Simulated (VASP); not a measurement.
# Co (Im-3m) in VASP: further runs

The runs below take Co through single point, with LDA.

All numbers are computed with VASP 6.6.1; they aren't measurements. Logs are shortened: lines on timing, memory, paths and dates and some standing lists are left out, and cuts for length are marked.

## 1. The cell of the first run

Symmetry: Im-3m, No. 229, cubic system. Conventional cell: a = 2.658 Å, b = 2.658 Å, c = 2.658 Å, α = 90.00°, β = 90.00°, γ = 90.00°. Within 3.0 Å of Co (site symmetry m-3m) lie 14 Co at 2.30 to 2.66 Å.

This isn't the form of Co at room conditions, which is hcp.

## 2. Single point, LDA, collinear spin, ferromagnetic start (9.39 Å³/atom)

INCAR

```
ALGO = Normal
EDIFF = 1E-6
ENCUT = 690
GGA_COMPAT = False
ISIF = 2
ISMEAR = -1
ISPIN = 2
LASPH = True
LCHARG = True
LELF = True
LMAXMIX = 4
LORBIT = 11
LREAL = False
LVHAR = True
LWAVE = False
MAGMOM = 1.683
NBANDS = 18
NELM = 200
PREC = Accurate
SIGMA = 0.05
```

KPOINTS

```
k-points
0
Gamma
  18 18 18
```

POSCAR

```
Co
1.0
   -1.3290687759      1.3290687759      1.3290687759
    1.3290687759     -1.3290687759      1.3290687759
    1.3290687759      1.3290687759     -1.3290687759
Co
1
Direct
    0.0000000000      0.0000000000      0.0000000000
```

Potentials or basis: VASP PAW LDA potentials, release 64 (Co_sv).

The run is started by

```
> cat potpaw_LDA.64/Co_sv/POTCAR > POTCAR
> mpirun -np 1 vasp_std > vasp.out
```

OUTCAR:

```text
EDIFF = 1E-6
   ENCUT = 690
   ISIF = 2
   ISMEAR = -1
   ISPIN = 2
   LASPH = True
   LORBIT = 11
   LREAL = False
   NELM = 200
   PREC = Accurate

 ion  position               nearest neighbor table
   1  0.000  0.000  0.000-

  LATTYP: Found a body centered cubic cell.
 ALAT       =     2.6581375518

  Lattice vectors:

 A1 = (  -1.3290687759,   1.3290687759,   1.3290687759)
 A2 = (   1.3290687759,  -1.3290687759,   1.3290687759)
 A3 = (   1.3290687759,   1.3290687759,  -1.3290687759)

Analysis of symmetry for initial positions (statically):
=====================================================================
 Subroutine PRICEL returns:
 Original cell was already a primitive cell.

 Routine SETGRP: Setting up the symmetry group for a
 body centered cubic supercell.

 Subroutine GETGRP returns: Found 48 space group operations
 (whereof 48 operations were pure point group operations)
 out of a pool of 48 trial point group operations.

The static configuration has the point symmetry O_h .

Analysis of symmetry for dynamics (positions and initial velocities):
=====================================================================
 Subroutine PRICEL returns:
 Original cell was already a primitive cell.

 Routine SETGRP: Setting up the symmetry group for a
 body centered cubic supercell.

 Subroutine GETGRP returns: Found 48 space group operations
 (whereof 48 operations were pure point group operations)
 out of a pool of 48 trial point group operations.

The dynamic configuration has the point symmetry O_h .

Analysis of structural, dynamic, and magnetic symmetry:
=====================================================================
 Subroutine PRICEL returns:
 Original cell was already a primitive cell.

 Routine SETGRP: Setting up the symmetry group for a
 body centered cubic supercell.

 Subroutine GETGRP returns: Found 48 space group operations
 (whereof 48 operations were pure point group operations)
 out of a pool of 48 trial point group operations.

The overall configuration has the point symmetry O_h .

 Subroutine INISYM returns: Found 48 space group operations
 (whereof 48 operations are pure point group operations),
 and found     1 'primitive' translations

----------------------------------------------------------------------------------------

                                     Primitive cell

  volume of cell :       9.3908

  direct lattice vectors                    reciprocal lattice vectors
    -1.329068776  1.329068776  1.329068776     0.000000000  0.376203255  0.376203255
     1.329068776 -1.329068776  1.329068776     0.376203255  0.000000000  0.376203255
     1.329068776  1.329068776 -1.329068776     0.376203255  0.376203255  0.000000000

  length of vectors
     2.302014647  2.302014647  2.302014647     0.532031746  0.532031746  0.532031746

  position of ions in fractional coordinates (direct lattice)
     0.000000000  0.000000000  0.000000000

  ion indices of the primitive-cell ions
   primitive index   ion index
                 1           1

----------------------------------------------------------------------------------------

 KPOINTS: k-points

Automatic generation of k-mesh.
 Grid dimensions read from file:
 generate k-points for:   18   18   18

 Generating k-lattice:

  Cartesian coordinates                     Fractional coordinates (reciprocal lattice)
     0.000000000  0.020900181  0.020900181     0.055555556  0.000000000  0.000000000
     0.020900181  0.000000000  0.020900181     0.000000000  0.055555556  0.000000000
     0.020900181  0.020900181  0.000000000     0.000000000  0.000000000  0.055555556

  Length of vectors
     0.029557319  0.029557319  0.029557319

  Shift w.r.t. Gamma in fractional coordinates (k-lattice)
     0.000000000  0.000000000  0.000000000

 Subroutine IBZKPT returns following result:
 ===========================================

 Found    195 irreducible k-points:

 Following reciprocal coordinates:
            Coordinates               Weight
  0.000000  0.000000  0.000000      1.000000
  0.055556  0.000000  0.000000     12.000000
  0.111111  0.000000  0.000000     12.000000
  0.166667  0.000000  0.000000     12.000000
  0.222222  0.000000  0.000000     12.000000
  0.277778  0.000000  0.000000     12.000000
[... 16 lines left out ...]
  0.333333  0.111111  0.000000     48.000000
  0.388889  0.111111  0.000000     48.000000
 [... further k-points ...]
   k-points           NKPTS =    195   k-points in BZ     NKDIM =    195   number of bands    NBANDS=     18
   number of dos      NEDOS =    301   number of ions     NIONS =      1
   total plane-waves  NPLWV =   8000
   dimension x,y,z NGX =    20 NGY =   20 NGZ =   20
   dimension x,y,z NGXF=    40 NGYF=   40 NGZF=   40
   ions per type =               1
   NGX,Y,Z   is equivalent  to a cutoff of  14.44, 14.44, 14.44 a.u.
   NGXF,Y,Z  is equivalent  to a cutoff of  28.89, 28.89, 28.89 a.u.
 SYSTEM =  unknown system
   PREC   = accura    normal or accurate (medium, high low for compatibility)
   ISTART =      0    job   : 0-new  1-cont  2-samecut
   ICHARG =      2    charge: 1-file 2-atom 10-const
   ISPIN  =      2    spin polarized calculation?
   LNONCOLLINEAR =      F non collinear calculations
   LSORBIT =      F    spin-orbit coupling
   LASPH  =      T    aspherical Exc in radial PAW
   ENCUT  =  690.0 eV  50.71 Ry    7.12 a.u.   4.93  4.93  4.93*2*pi/ulx,y,z
   NELM   =    200;   NELMIN=  2; NELMDL= -5     # of ELM steps
   EDIFF  = 0.1E-05   stopping-criterion for ELM
   LREAL  =      F    real-space projection
   EDIFFG = 0.1E-04   stopping-criterion for IOM
   NSW    =      0    number of steps for IOM
   IBRION =     -1    ionic relax: 0-MD 1-quasi-New 2-CG
   NFREE  =      0    steps in history (QN), initial steepest desc. (CG)
   ISIF   =      2    stress and relaxation
   ISYM   =      2    0-nonsym 1-usesym 2-fastsym
   POTIM  = 0.5000    time-step for ionic-motion
   TEBEG  =    0.0;   TEEND  =   0.0 temperature during run
   PSTRESS=    0.0 pullay stress
   NELECT =      17.0000    total number of electrons
   NUPDOWN=      -1.0000    fix difference up-down
   EMIN   =  10.00;   EMAX   =-10.00  energy-range for DOS
   EFERMI =   0.00;   METHOD = LEGACY
   ISMEAR =    -1;   SIGMA  =   0.05  broadening in eV -4-tet -1-fermi 0-gaus
   EFERMI_NEDOS =   21; number of points for ismear=-14 and -15
   IALGO  =     38    algorithm
   IMIX   =      4    mixing-type and parameters
     AMIX     =   0.40;   BMIX     =  1.00
     AMIX_MAG =   1.60;   BMIX_MAG =  1.00
  volume/ion in A,a.u.               =       9.39        63.37
  Fermi-wavevector in a.u.,A,eV,Ry     =   1.995218  3.770415 54.163362  3.980895
  Thomas-Fermi vector in A             =   3.011959
   LORBIT       =     11    0 simple, 1 ext, 2 COOP (PROOUT), +10 PAW based schemes
   GGA     = CA    functional components
   LHFCALC =     F    Hartree Fock is set to
   AEXX    =    0.0000 exact exchange contribution
   IVDW    =     0    specifies the selected vdW correction
   LEPSILON=     F    determine dielectric tensor
   LRPA    =     F    only Hartree local field effects (RPA)
 spin polarized calculation
  energy-cutoff  :      690.00
  volume of cell :        9.39
 maximum number of plane-waves:       397
   NGX =  9   NGY =  9   NGZ =  9

 number of electron      17.0000027 magnetization       1.5732912

 Free energy of the ion-electron system (eV)
  ---------------------------------------------------
  ext. energy  EPLUGINS =         0.00000000
  ---------------------------------------------------
  free energy    TOTEN  =        -7.97522614 eV

  energy without entropy =       -7.96298076  energy(sigma->0) =       -7.96910345

 E-fermi :  14.2834     XC(G=0): -15.2688

 val. band max:       14.2777916597   @ k =   0.1111   0.1111   0.0556
 cond. band min:      14.2851005364   @ k =   0.5000   0.5000   0.1111
 fundamental gap:      0.0073088767
 Fermi energy:        14.2833911935

 spin component 1

 k-point     1 :       0.0000    0.0000    0.0000
  band No.  band energies     occupation
      1     -81.0141      1.00000
      2     -44.5082      1.00000
      3     -44.5082      1.00000
      4     -44.5082      1.00000
      5       4.1304      1.00000
      6      11.1422      1.00000
[... 10 lines left out ...]
     17      49.9320      0.00000
     18      49.9321      0.00000

 k-point     2 :       0.0556    0.0000    0.0000
  band No.  band energies     occupation
      1     -81.0106      1.00000
      2     -44.5252      1.00000
      3     -44.5137      1.00000
      4     -44.5082      1.00000
      5       4.2758      1.00000
      6      11.1000      1.00000
[... 10 lines left out ...]
     17      48.4526      0.00000
     18      50.2711      0.00000
[... 442 lines left out ...]
 k-point    24 :       0.3889    0.1111    0.0000
  band No.  band energies     occupation
      1     -80.8974      1.00000
      2     -45.0297      1.00000
      3     -44.7054      1.00000
      4     -44.5327      1.00000
      5       8.3661      1.00000
      6       9.9321      1.00000
[... 10 lines left out ...]
     17      56.7477      0.00000
     18      60.3341      0.00000

 [... further k-points ...]

 spin component 2

 k-point     1 :       0.0000    0.0000    0.0000
  band No.  band energies     occupation
      1     -79.1997      1.00000
      2     -42.7368      1.00000
      3     -42.7368      1.00000
      4     -42.7368      1.00000
      5       4.3665      1.00000
      6      12.5001      1.00000
[... 10 lines left out ...]
     17      50.5536      0.00000
     18      50.5536      0.00000

 k-point     2 :       0.0556    0.0000    0.0000
  band No.  band energies     occupation
      1     -79.1960      1.00000
      2     -42.7550      1.00000
      3     -42.7426      1.00000
      4     -42.7367      1.00000
      5       4.5127      1.00000
      6      12.4531      1.00000
[... 10 lines left out ...]
     17      49.0115      0.00000
     18      50.8668      0.00000
[... 442 lines left out ...]
 k-point    24 :       0.3889    0.1111    0.0000
  band No.  band energies     occupation
      1     -79.0762      1.00000
      2     -43.2940      1.00000
      3     -42.9462      1.00000
      4     -42.7632      1.00000
      5       9.2762      1.00000
      6      11.1487      1.00000
[... 10 lines left out ...]
     17      57.1501      0.00000
     18      60.7322      0.00000

 [... further k-points ...]
[... 5 lines left out ...]
  --------------------------------------------------------------------------------------
  -------------------------------------------------------------------------------------
  Total        1.4743129      1.4743129      1.4743129      0.0000000     -0.0000000     -0.0000000
  in kB      251.5346997    251.5346997    251.5346997      0.0000000     -0.0000000     -0.0000000
  external PRESSURE =     251.5346997 kB  Pullay stress =       0.0000000 kB

 VOLUME and BASIS-vectors are now :
 -----------------------------------------------------------------------------
  energy-cutoff  :      690.00
  volume of cell :        9.39
      direct lattice vectors                 reciprocal lattice vectors
    -1.329068776  1.329068776  1.329068776     0.000000000  0.376203255  0.376203255
     1.329068776 -1.329068776  1.329068776     0.376203255  0.000000000  0.376203255
     1.329068776  1.329068776 -1.329068776     0.376203255  0.376203255  0.000000000

 POSITION                                       TOTAL-FORCE (eV/Angst)
 -----------------------------------------------------------------------------------
      0.00000      0.00000      0.00000        -0.000000      0.000000     -0.000000
 -----------------------------------------------------------------------------------
    total drift:                                0.000000     -0.000000      0.000000

  FREE ENERGIE OF THE ION-ELECTRON SYSTEM (eV)
  ---------------------------------------------------
  free  energy   TOTEN  =        -7.9752261392 eV

  energy  without entropy=       -7.9629807642  energy(sigma->0) =       -7.96910345

 total charge

# of ion       s       p       d       tot
------------------------------------------
    1        2.279   6.161   6.758  15.198

 magnetization (x)

# of ion       s       p       d       tot
------------------------------------------
    1        0.000  -0.007   1.594   1.587
```

Run time: 92 s. Hardware: 1 thread of Intel Xeon Platinum 8259CL at 2.50GHz (Skylake/Cascade Lake), shared host; peak memory 0.15 GiB.

What came out:

| Item | Value |
| --- | --- |
| Free energy | -7.9752 eV |
| Pressure | 25.2 GPa |
| Net moment | 1.57 μB per cell |
| Site moments | Co +1.59 μB |
| Valence electrons inside the program's atomic spheres | Co 15.20 |

Levels at points of the mesh, in eV from the Fermi level:
Spin up:
```csv
k point,band 7,band 8,band 9,band 10,band 11,band 12
"(0.00, 0.00, 0.00)",-3.14,-3.14,-1.53,-1.53,26.72,26.72
"(0.50, 0.00, 0.00)",-1.50,-1.29,-0.11,0.04,8.04,19.66
"(0.50, 0.50, 0.50)",-0.28,-0.28,-0.28,10.58,10.58,10.58
```
Spin down:
| k point | band 4 | band 5 | band 6 | band 7 | band 8 | band 9 | band 10 | band 11 | band 12 | band 13 |
| --- | --- | --- | --- | --- | --- | --- | --- | --- | --- | --- |
| (0.00, 0.00, 0.00) | -57.02 | -9.92 | -1.78 | -1.78 | -1.78 | 0.21 | 0.21 | 26.79 | 26.79 | 26.79 |
| (0.50, 0.00, 0.00) | -57.02 | -5.28 | -3.21 | 0.12 | 0.16 | 0.49 | 1.63 | 9.03 | 19.84 | 22.62 |
| (0.50, 0.50, 0.50) | -57.44 | -4.89 | -4.89 | 1.28 | 1.28 | 1.28 | 10.89 | 10.89 | 10.89 | 17.94 |

Caveat: the cell stands under pressure.

## 3. Single point, LDA, collinear spin, ferromagnetic start (10.21 Å³/atom)

This run uses another cell than the first one, of 10.21 Å³/atom.

INCAR

```
SYSTEM = Co
ALGO     = Normal         ! electronic algorithm
EDIFF    = 1E-6           ! SCF threshold, eV
ENCUT    = 690            ! plane-wave cutoff, eV
GGA      = CA             ! functional
GGA_COMPAT= .False.      
ISIF     = 2              ! what is computed and relaxed
ISMEAR   = -1             ! smearing method
ISPIN    = 2              ! spin polarisation
LASPH    = .True.         ! aspherical terms in the spheres
LCHARG   = .False.        ! write CHGCAR
LMAXMIX  = 4              ! l up to which the mixer works
LORBIT   = 11             ! projections on sites
LREAL    = .False.        ! projectors in reciprocal space
LWAVE    = .False.        ! write WAVECAR
MAGMOM   = 1.683          ! initial moments
NBANDS   = 18             ! bands
NELM     = 200            ! most SCF steps
PREC     = Accurate       ! precision mode
SIGMA    = 0.05           ! smearing width, eV
```

KPOINTS

```
k-points
0
Gamma
  18 18 18
  0 0 0
```

POSCAR

```
Co
1.0
   -1.3665268818      1.3665268818      1.3665268818
    1.3665268818     -1.3665268818      1.3665268818
    1.3665268818      1.3665268818     -1.3665268818
Co
1
Direct
    0.0000000000      0.0000000000      0.0000000000
```

Potentials or basis: VASP PAW LDA potentials, release 64 (Co_sv).

The run is started by

```
> cat potpaw_LDA.64/Co_sv/POTCAR > POTCAR
> mpirun -np 1 vasp_std > vasp.out
```

OUTCAR:

```text
SYSTEM = Co
   EDIFF = 1E-6
   ENCUT = 690
   GGA = CA
   ISIF = 2
   ISMEAR = -1
   ISPIN = 2
   LASPH = .True.
   LORBIT = 11
   LREAL = .False.
   NELM = 200
   PREC = Accurate

 ion  position               nearest neighbor table
   1  0.000  0.000  0.000-

  LATTYP: Found a body centered cubic cell.
 ALAT       =     2.7330537636

  Lattice vectors:

[... 1208 lines left out ...]
     18      56.9068      0.00000

 [... further k-points ...]
[... 5 lines left out ...]
  --------------------------------------------------------------------------------------
  -------------------------------------------------------------------------------------
  Total       -0.0687512     -0.0687512     -0.0687512      0.0000000      0.0000000      0.0000000
  in kB      -10.7913605    -10.7913605    -10.7913605      0.0000000      0.0000000      0.0000000
  external PRESSURE =     -10.7913605 kB  Pullay stress =       0.0000000 kB

 VOLUME and BASIS-vectors are now :
 -----------------------------------------------------------------------------
  energy-cutoff  :      690.00
  volume of cell :       10.21
      direct lattice vectors                 reciprocal lattice vectors
    -1.366526882  1.366526882  1.366526882     0.000000000  0.365891082  0.365891082
     1.366526882 -1.366526882  1.366526882     0.365891082  0.000000000  0.365891082
     1.366526882  1.366526882 -1.366526882     0.365891082  0.365891082  0.000000000

 POSITION                                       TOTAL-FORCE (eV/Angst)
 -----------------------------------------------------------------------------------
      0.00000      0.00000      0.00000         0.000000     -0.000000      0.000000
 -----------------------------------------------------------------------------------
    total drift:                                0.000000     -0.000000      0.000000

  FREE ENERGIE OF THE ION-ELECTRON SYSTEM (eV)
  ---------------------------------------------------
  free  energy   TOTEN  =        -8.0376385658 eV

  energy  without entropy=       -8.0250525189  energy(sigma->0) =       -8.03134554

 total charge

# of ion       s       p       d       tot
------------------------------------------
    1        2.260   6.136   6.721  15.117

 magnetization (x)

# of ion       s       p       d       tot
------------------------------------------
    1        0.000  -0.008   1.662   1.654
```

OSZICAR:

```text
N       E                     dE             d eps       ncg     rms          rms(c)
DAV:   1     0.183356329870E+03    0.18336E+03   -0.97998E+03 16868   0.348E+03
DAV:   2    -0.250879752258E+01   -0.18587E+03   -0.17358E+03 20106   0.660E+02
DAV:   3    -0.917744181800E+01   -0.66686E+01   -0.65471E+01 19710   0.129E+02
DAV:   4    -0.924992876697E+01   -0.72487E-01   -0.72445E-01 19366   0.104E+01
DAV:   5    -0.925155977156E+01   -0.16310E-02   -0.16309E-02 17964   0.134E+00    0.123E+01
DAV:   6    -0.833365807546E+01    0.91790E+00   -0.33529E+00 15662   0.800E+01    0.927E+00
DAV:   7    -0.805485003413E+01    0.27881E+00   -0.66438E-01 16056   0.327E+01    0.356E+00
DAV:   8    -0.804341992979E+01    0.11430E-01   -0.95336E-03 16906   0.204E+00    0.150E+00
DAV:   9    -0.803772885778E+01    0.56911E-02   -0.27077E-03 21322   0.161E+00    0.312E-01
DAV:  10    -0.803762464682E+01    0.10421E-03   -0.55140E-04 17694   0.846E-01    0.560E-02
DAV:  11    -0.803763639406E+01   -0.11747E-04   -0.10328E-05 19408   0.543E-02    0.255E-02
DAV:  12    -0.803763795036E+01   -0.15563E-05   -0.19394E-06 13596   0.510E-02    0.833E-03
DAV:  13    -0.803763856582E+01   -0.61546E-06   -0.36073E-07  8774   0.156E-02
   1 F= -.80376386E+01 E0= -.80313455E+01  d E =-.125860E-01  mag=     1.6369
```

It took 2.1 min on 1 thread of Intel Xeon Platinum 8259CL at 2.50GHz (Skylake/Cascade Lake), shared host; peak memory 0.18 GiB.

Results:

```yaml
Free_energy: -8.0376 eV
Pressure: -1.1 GPa
Net_moment: 1.64 μB per cell
Site_moments: Co +1.65 μB
Valence_electrons_inside_the_program's_atomic_spheres: Co 15.12
```

Levels at points of the mesh, in eV from the Fermi level:
Spin up:
```tsv
k point	band 5	band 6	band 7	band 8	band 9	band 10	band 11	band 12	band 13	band 14
(0.00, 0.00, 0.00)	-9.65	-2.99	-2.99	-2.99	-1.58	-1.58	25.89	25.89	25.89	31.57
(0.50, 0.00, 0.00)	-5.74	-4.12	-1.56	-1.39	-0.18	-0.12	7.17	18.91	20.77	24.32
(0.50, 0.50, 0.50)	-5.57	-5.57	-0.46	-0.46	-0.46	9.91	9.91	9.91	16.05	16.05
```
Spin down:
```csv
k point,band 6,band 7,band 8,band 9,band 10,band 11
"(0.00, 0.00, 0.00)",-1.58,-1.58,-1.58,0.22,0.22,25.93
"(0.50, 0.00, 0.00)",-2.85,0.09,0.16,0.46,1.45,8.17
"(0.50, 0.50, 0.50)",-4.32,1.15,1.15,1.15,10.20,10.20
```
